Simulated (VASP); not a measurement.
# SnO2: single point with LDA

The system is SnO2.

```
Sn O
1.0
     1.60392    0.94454    4.08138
    -1.60392    0.94454    4.08138
     0.00000   -1.88908    4.08138
Sn O
1 2
Direct
  0.50000 0.50000 0.50000
  0.24519 0.24519 0.24519
  0.75481 0.75481 0.75481
```

This cell differs from its parent crystal: strain +0.0200 x Voigt [0, 1, 0, 0, 0, 0].

```
Program             : VASP 6.6.1
Task                : single point
Functional          : LDA
Potentials or basis : VASP PAW LDA potentials, release 64 (Sn_d, O)
Cutoff              : 520 eV
k mesh              : 12 × 12 × 12
Occupations         : gaussian, width 0.05 eV
Spin                : no spin polarisation
```

- Pressure: -3.3 GPa
- Largest force: 0.129 eV/Å
- Band gap on the k mesh: 1.32 eV

Forces in eV/Å, atoms in the order of the input:
```
Sn   0.000  0.000  0.000
O    0.000  0.022 -0.127
O    0.000 -0.022  0.127
```

Stress tensor (GPa, compression positive):
```
-1.72  0.00  0.00
 0.00 -6.25 -0.19
 0.00 -0.19 -2.08
```

Levels at points of the mesh, in eV from the valence-band top:
```csv
k point,band 9,band 10,band 11,band 12,band 13,band 14,band 15,band 16,band 17,band 18
"(0.00, 0.00, 0.00)",-1.68,-1.64,-1.51,-1.43,0.00,1.32,5.08,10.04,10.37,13.29
"(0.50, 0.00, 0.00)",-4.45,-3.50,-2.14,-1.35,-1.19,5.22,7.65,9.55,12.45,12.51
"(0.50, 0.50, 0.00)",-5.17,-3.76,-1.11,-0.57,-0.02,4.61,6.65,10.60,10.64,12.74
"(0.00, 0.00, 0.50)",-4.48,-3.36,-2.14,-1.35,-1.11,5.27,7.86,9.35,12.43,12.73
"(0.50, 0.00, 0.50)",-5.15,-3.90,-1.05,-0.64,-0.10,4.49,6.45,10.68,10.82,12.49
"(0.50, 0.50, 0.50)",-2.32,-1.98,-1.94,-1.29,-1.21,3.58,5.73,10.67,11.00,14.46
```

It took 12 min on 1 thread of Intel Xeon 8259CL (shared host), peak memory 0.43 GiB.

Caveat: the cell differs from its parent crystal (strain +0.0200 x Voigt [0, 1, 0, 0, 0, 0]); the cell stands under tension; spin-orbit coupling is left out, which moves the levels of the heavy elements. A k mesh can miss the band edges.
